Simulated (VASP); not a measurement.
# MoS2 (R-3m) in VASP: single point with PBEsol

Aim: the single point of MoS2 with PBEsol.

Program: VASP 6.6.1. These are calculated values, not measurements. Logs are shortened: lines on timing, memory, paths and dates and some standing lists are left out, and cuts for length are marked.

## (1) The cell of the first run

Symmetry: R-3m, No. 166, trigonal system. Conventional cell: a = 3.120 Å, b = 3.120 Å, c = 18.258 Å, α = 90.00°, β = 90.00°, γ = 120.00°. Mo (site symmetry -3m) has 6 S at 2.41 Å and 6 Mo at 3.12 Å within 3.2 Å. S (site symmetry 3m) has 3 Mo at 2.41 Å and 6 S at 3.12 Å within 3.2 Å.

## (2) Single point, PBEsol

The input, INCAR:

```
PREC = Accurate ; ENCUT = 520
EDIFF = 1E-6 ; ISMEAR = 0
SIGMA = 0.15 ; LREAL = F
LASPH = T ; NELM = 100
ALGO = Normal ; ISIF = 2
LWAVE = F ; LCHARG = F
GGA = PS ; NBANDS = 49
```

The input, KPOINTS:

```
Automatic mesh
0
Gamma
  17 17 3
```

The input, POSCAR:

```
MoS2
1.0
   -1.5602034497     -2.7023516451      0.0000000000
    1.5602034497     -2.7023516451      0.0000000000
    0.0000000000      0.0000000000     18.2580752127
Mo S
3 6
Direct
    0.3333333333      0.3333333333      0.3333333333
    0.6666666667      0.6666666667      0.6666666667
    0.0000000000      1.0000000000      0.0000000000
    1.0000000000      1.0000000000      0.7543566504
    0.3333333333      0.3333333333      0.0876899838
    0.6666666667      0.6666666667      0.4210233171
    1.0000000000      1.0000000000      0.2456433496
    0.3333333333      0.3333333333      0.5789766829
    0.6666666667      0.6666666667      0.9123100162
```

Potentials or basis: VASP PAW PBE potentials, release 64 (Mo_sv, S).

Run with:

```
cat potpaw_PBE.64/Mo_sv/POTCAR potpaw_PBE.64/S/POTCAR > POTCAR
mpirun -np 1 vasp_std > vasp.out
```

OUTCAR:

```text
PREC = Accurate
   ENCUT = 520
   EDIFF = 1E-6
   ISMEAR = 0
   LREAL = F
   LASPH = T
   NELM = 100
   ISIF = 2
   GGA = PS

 ion  position               nearest neighbor table
   1  0.333  0.333  0.333-   7 2.41   7 2.41   7 2.41   6 2.41   6 2.41   6 2.41
   2  0.667  0.667  0.667-   4 2.41   4 2.41   4 2.41   8 2.41   8 2.41   8 2.41
   3  0.000  0.000  0.000-   5 2.41   9 2.41   9 2.41   9 2.41   5 2.41   5 2.41
   4  0.000  0.000  0.754-   2 2.41   2 2.41   2 2.41
   5  0.333  0.333  0.088-   3 2.41   3 2.41   3 2.41
   6  0.667  0.667  0.421-   1 2.41   1 2.41   1 2.41
   7  0.000  0.000  0.246-   1 2.41   1 2.41   1 2.41
   8  0.333  0.333  0.579-   2 2.41   2 2.41   2 2.41
   9  0.667  0.667  0.912-   3 2.41   3 2.41   3 2.41

  LATTYP: Found a hexagonal cell.
 ALAT       =     3.1204068995
 C/A-ratio  =     5.8511840926

  Lattice vectors:

 A1 = (  -1.5602034497,   2.7023516451,   0.0000000000)
 A2 = (  -1.5602034497,  -2.7023516451,   0.0000000000)
 A3 = (   0.0000000000,   0.0000000000,  18.2580752127)

Analysis of symmetry for initial positions (statically):
=====================================================================
 Subroutine PRICEL returns following result:

  LATTYP: Found a trigonal (rhomboedric) cell.
 ALAT       =     6.3470739371
 COS(alpha) =     0.8791503635

  Lattice vectors:

 A1 = (   1.5602034497,  -0.9007838819,  -6.0860250703)
 A2 = (  -1.5602034497,  -0.9007838813,  -6.0860250721)
 A3 = (   0.0000000000,   1.8015677632,  -6.0860250703)

   3 primitive cells build up your supercell.

 Routine SETGRP: Setting up the symmetry group for a
 hexagonal supercell.

 Subroutine GETGRP returns: Found 12 space group operations
 (whereof 12 operations were pure point group operations)
 out of a pool of 24 trial point group operations.

The static configuration has the point symmetry D_3d.

Analysis of symmetry for dynamics (positions and initial velocities):
=====================================================================
 Subroutine PRICEL returns following result:

  LATTYP: Found a trigonal (rhomboedric) cell.
 ALAT       =     6.3470739371
 COS(alpha) =     0.8791503635

  Lattice vectors:

 A1 = (   1.5602034497,  -0.9007838819,  -6.0860250703)
 A2 = (  -1.5602034497,  -0.9007838813,  -6.0860250721)
 A3 = (   0.0000000000,   1.8015677632,  -6.0860250703)

   3 primitive cells build up your supercell.

 Routine SETGRP: Setting up the symmetry group for a
 hexagonal supercell.

 Subroutine GETGRP returns: Found 12 space group operations
 (whereof 12 operations were pure point group operations)
 out of a pool of 24 trial point group operations.

The dynamic configuration has the point symmetry D_3d.

 Subroutine INISYM returns: Found 12 space group operations
 (whereof 12 operations are pure point group operations),
 and found     3 'primitive' translations

----------------------------------------------------------------------------------------

                                     Primitive cell

  volume of cell :      51.3200

  direct lattice vectors                    reciprocal lattice vectors
     1.560203450 -0.900783882 -6.086025070     0.320471026 -0.185024033 -0.054770286
    -1.560203450 -0.900783881 -6.086025072    -0.320471026 -0.185024033 -0.054770286
     0.000000000  1.801567763 -6.086025070     0.000000000  0.370048066 -0.054770286

  length of vectors
     6.347073937  6.347073939  6.347073937     0.374079344  0.374079344  0.374079344

  position of ions in fractional coordinates (direct lattice)
     0.000000000  0.000000000  0.000000000
     0.245643349  0.245643350  0.245643350
     0.754356650  0.754356650  0.754356650

  ion indices of the primitive-cell ions
   primitive index   ion index
                 1           1
                 2           5
                 3           8

----------------------------------------------------------------------------------------

 KPOINTS: Automatic mesh

Automatic generation of k-mesh.
 Grid dimensions read from file:
 generate k-points for:   17   17    3

 Generating k-lattice:

  Cartesian coordinates                     Fractional coordinates (reciprocal lattice)
    -0.018851237 -0.010883767  0.000000000     0.058823529 -0.000000000  0.000000000
     0.018851237 -0.010883767  0.000000000    -0.000000000  0.058823529  0.000000000
     0.000000000  0.000000000  0.018256762     0.000000000  0.000000000  0.333333333

  Length of vectors
     0.021767533  0.021767533  0.018256762

  Shift w.r.t. Gamma in fractional coordinates (k-lattice)
     0.000000000  0.000000000  0.000000000

 Subroutine IBZKPT returns following result:
 ===========================================

 Found     90 irreducible k-points:

 Following reciprocal coordinates:
            Coordinates               Weight
  0.000000  0.000000  0.000000      1.000000
  0.058824 -0.000000  0.000000      6.000000
  0.117647  0.000000  0.000000      6.000000
  0.176471 -0.000000  0.000000      6.000000
  0.235294  0.000000  0.000000      6.000000
  0.294118 -0.000000  0.000000      6.000000
[... 16 lines left out ...]
 -0.470588  0.117647  0.000000     12.000000
  0.352941  0.176471  0.000000      6.000000
 [... further k-points ...]
   k-points           NKPTS =     90   k-points in BZ     NKDIM =     90   number of bands    NBANDS=     49
   number of dos      NEDOS =    301   number of ions     NIONS =      9
   total plane-waves  NPLWV =  80640
   dimension x,y,z NGX =    24 NGY =   24 NGZ =  140
   dimension x,y,z NGXF=    48 NGYF=   48 NGZF=  280
   ions per type =               3   6
   NGX,Y,Z   is equivalent  to a cutoff of  12.79, 12.79, 12.75 a.u.
   NGXF,Y,Z  is equivalent  to a cutoff of  25.57, 25.57, 25.49 a.u.
 SYSTEM =  unknown system
   PREC   = accura    normal or accurate (medium, high low for compatibility)
   ISTART =      0    job   : 0-new  1-cont  2-samecut
   ICHARG =      2    charge: 1-file 2-atom 10-const
   ISPIN  =      1    spin polarized calculation?
   LNONCOLLINEAR =      F non collinear calculations
   LSORBIT =      F    spin-orbit coupling
   LASPH  =      T    aspherical Exc in radial PAW
   ENCUT  =  520.0 eV  38.22 Ry    6.18 a.u.   5.80  5.80 33.95*2*pi/ulx,y,z
   NELM   =    100;   NELMIN=  2; NELMDL= -5     # of ELM steps
   EDIFF  = 0.1E-05   stopping-criterion for ELM
   LREAL  =      F    real-space projection
   EDIFFG = 0.1E-04   stopping-criterion for IOM
   NSW    =      0    number of steps for IOM
   IBRION =     -1    ionic relax: 0-MD 1-quasi-New 2-CG
   NFREE  =      0    steps in history (QN), initial steepest desc. (CG)
   ISIF   =      2    stress and relaxation
   ISYM   =      2    0-nonsym 1-usesym 2-fastsym
   POTIM  = 0.5000    time-step for ionic-motion
   TEBEG  =    0.0;   TEEND  =   0.0 temperature during run
   PSTRESS=    0.0 pullay stress
   NELECT =      78.0000    total number of electrons
   NUPDOWN=      -1.0000    fix difference up-down
   EMIN   =  10.00;   EMAX   =-10.00  energy-range for DOS
   EFERMI =   0.00;   METHOD = LEGACY
   ISMEAR =     0;   SIGMA  =   0.15  broadening in eV -4-tet -1-fermi 0-gaus
   EFERMI_NEDOS =   21; number of points for ismear=-14 and -15
   IALGO  =     38    algorithm
   IMIX   =      4    mixing-type and parameters
     AMIX     =   0.40;   BMIX     =  1.00
     AMIX_MAG =   1.60;   BMIX_MAG =  1.00
  volume/ion in A,a.u.               =      17.11       115.44
  Fermi-wavevector in a.u.,A,eV,Ry     =   1.305080  2.466243 23.173889  1.703233
  Thomas-Fermi vector in A             =   2.435973
   LORBIT       =      0    0 simple, 1 ext, 2 COOP (PROOUT), +10 PAW based schemes
   GGA     = PS    functional components
   LHFCALC =     F    Hartree Fock is set to
   AEXX    =    0.0000 exact exchange contribution
   IVDW    =     0    specifies the selected vdW correction
   LEPSILON=     F    determine dielectric tensor
   LRPA    =     F    only Hartree local field effects (RPA)
 non-spin polarized calculation
 Gauss-broadening in eV      SIGMA  =   0.15
  energy-cutoff  :      520.00
  volume of cell :      153.96
 maximum number of plane-waves:      4190
   NGX = 11   NGY = 11   NGZ = 67

 number of electron      78.0000000 magnetization

 Free energy of the ion-electron system (eV)
  ---------------------------------------------------
  ext. energy  EPLUGINS =         0.00000000
  ---------------------------------------------------
  free energy    TOTEN  =       -67.94649169 eV

  energy without entropy =      -67.91536412  energy(sigma->0) =      -67.93092791

 E-fermi :   8.1314     XC(G=0): -11.2853

 val. band max:        8.1294391997   @ k =  -0.4118   0.2941   0.0000
 cond. band min:       8.1329675999   @ k =   0.2941   0.1176   0.3333
 fundamental gap:      0.0035284001
 Fermi energy:         8.1313676668

 k-point     1 :       0.0000    0.0000    0.0000
  band No.  band energies     occupation
      1     -53.4511      2.00000
      2     -53.4511      2.00000
      3     -53.4510      2.00000
      4     -27.5947      2.00000
      5     -27.5947      2.00000
      6     -27.5946      2.00000
[... 41 lines left out ...]
     48      11.5243      0.00000
     49      11.5243      0.00000

 k-point     2 :       0.0588   -0.0000    0.0000
  band No.  band energies     occupation
      1     -53.4494      2.00000
      2     -53.4494      2.00000
      3     -53.4494      2.00000
      4     -27.5917      2.00000
      5     -27.5916      2.00000
      6     -27.5916      2.00000
[... 41 lines left out ...]
     48      11.3598      0.00000
     49      11.3758      0.00000

 k-point     3 :       0.1176    0.0000    0.0000
  band No.  band energies     occupation
      1     -53.4447      2.00000
      2     -53.4447      2.00000
      3     -53.4447      2.00000
      4     -27.5828      2.00000
      5     -27.5828      2.00000
      6     -27.5827      2.00000
[... 1081 lines left out ...]
     48      11.3383      0.00000
     49      12.1226      0.00000

 k-point    24 :       0.3529    0.1765    0.0000
  band No.  band energies     occupation
      1     -53.4179      2.00000
      2     -53.4179      2.00000
      3     -53.4179      2.00000
      4     -27.6954      2.00000
      5     -27.6954      2.00000
      6     -27.6954      2.00000
[... 41 lines left out ...]
     48      10.6248      0.00000
     49      11.7325      0.00000

 [... further k-points ...]
[... 5 lines left out ...]
  --------------------------------------------------------------------------------------
  -------------------------------------------------------------------------------------
  Total        0.0478161      0.0478161     -0.0073262      0.0000000     -0.0000000     -0.0000000
  in kB        0.4975957      0.4975957     -0.0762393      0.0000000     -0.0000000     -0.0000000
  external PRESSURE =       0.3063174 kB  Pullay stress =       0.0000000 kB

 VOLUME and BASIS-vectors are now :
 -----------------------------------------------------------------------------
  energy-cutoff  :      520.00
  volume of cell :      153.96
      direct lattice vectors                 reciprocal lattice vectors
    -1.560203450 -2.702351645  0.000000000    -0.320471026 -0.185024033  0.000000000
     1.560203450 -2.702351645  0.000000000     0.320471026 -0.185024033  0.000000000
     0.000000000  0.000000000 18.258075213     0.000000000  0.000000000  0.054770286

 POSITION                                       TOTAL-FORCE (eV/Angst)
 -----------------------------------------------------------------------------------
      0.00000     -1.80157      6.08603         0.000000      0.000000      0.000000
      0.00000     -3.60314     12.17205        -0.000000      0.000000      0.000000
      0.00000      0.00000      0.00000        -0.000000      0.000000      0.000000
      0.00000      0.00000     13.77310         0.000000      0.000000     -0.003106
      0.00000     -1.80157      1.60105        -0.000000      0.000000     -0.003106
      0.00000     -3.60314      7.68708         0.000000      0.000000     -0.003106
      0.00000      0.00000      4.48497        -0.000000     -0.000000      0.003106
      0.00000     -1.80157     10.57100        -0.000000     -0.000000      0.003106
      0.00000     -3.60314     16.65702        -0.000000     -0.000000      0.003106
 -----------------------------------------------------------------------------------
    total drift:                               -0.000000      0.000000      0.000000

  FREE ENERGIE OF THE ION-ELECTRON SYSTEM (eV)
  ---------------------------------------------------
  free  energy   TOTEN  =       -67.9464916950 eV

  energy  without entropy=      -67.9153641230  energy(sigma->0) =      -67.93092791
```

Run time: 11 min. Hardware: 1 thread of Intel Xeon 8481C, shared host; peak memory 0.61 GiB.

Results:

- Free energy: -67.9465 eV
- Pressure: 0.0 GPa
- Largest force: 0.003 eV/Å
- Band gap on the k mesh: zero (bands 39 and 40 overlap by 0.57 eV)

Forces on the atoms (eV/Å):
```
Mo   0.000  0.000  0.000
Mo   0.000  0.000  0.000
Mo   0.000  0.000  0.000
S    0.000  0.000 -0.003
S    0.000  0.000 -0.003
S    0.000  0.000 -0.003
S    0.000  0.000  0.003
S    0.000  0.000  0.003
S    0.000  0.000  0.003
```

Caveat: the PAW data sets were made with another functional, which shifts forces and pressure a little; this functional lacks dispersion, which binds layers or chains, so the pressure and a relaxed spacing across them are unreliable.
